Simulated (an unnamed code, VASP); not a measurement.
**Two plane-wave programs on KF**

```
K F
1.0
     0.00000    2.65896    2.65896
     2.65896    0.00000    2.65896
     2.65896    2.65896    0.00000
K F
1 1
Cartesian
  0.0000 0.0000 0.0000
  2.6590 2.6590 2.6590
```

Alike in both runs: task single point; functional PBE-based screened hybrid with a share of 0.05 of exact exchange and HFSCREEN = 0.2078; k mesh 4 × 4 × 4; no spin polarisation.

|  | VASP | unnamed code |
| --- | --- | --- |
| version | VASP 6.6.1 | unnamed code |
| potentials or method | VASP PAW PBE potentials, release 64 (K_sv, F) | plane waves |
| plane-wave cutoff (eV) | 520 | 420 |
| occupations | gaussian, width 0.01 eV | fixed |
| valence electrons in the cell | 16 | 16 |

```csv
,VASP,unnamed code,unnamed code less VASP
gap on the k mesh at the Fermi level (eV),6.64,6.65,+0.016
pressure (GPa),1.8,1.7,-0.06
```

VASP's potentials were made for PBE, not for PBE-based screened hybrid. The unnamed code's warnings: stress exchange threshold loose, stress scf threshold loose.

The k mesh is coarse, so the values compare programs but aren't converged.

Time and hardware:

- unnamed code: 2.9 s of wall time on 4 threads (processor not recorded), started by `dft run input.yaml --threads 4 --pin off --max-ram 3686MiB --backend cpu --events-out ev --progress --plain --runs-dir out`.

Each run was timed once on a host shared with other jobs, which can slow it. A time includes anything else that the run computed. The unnamed code was a development build. These times show the scale of the cost.
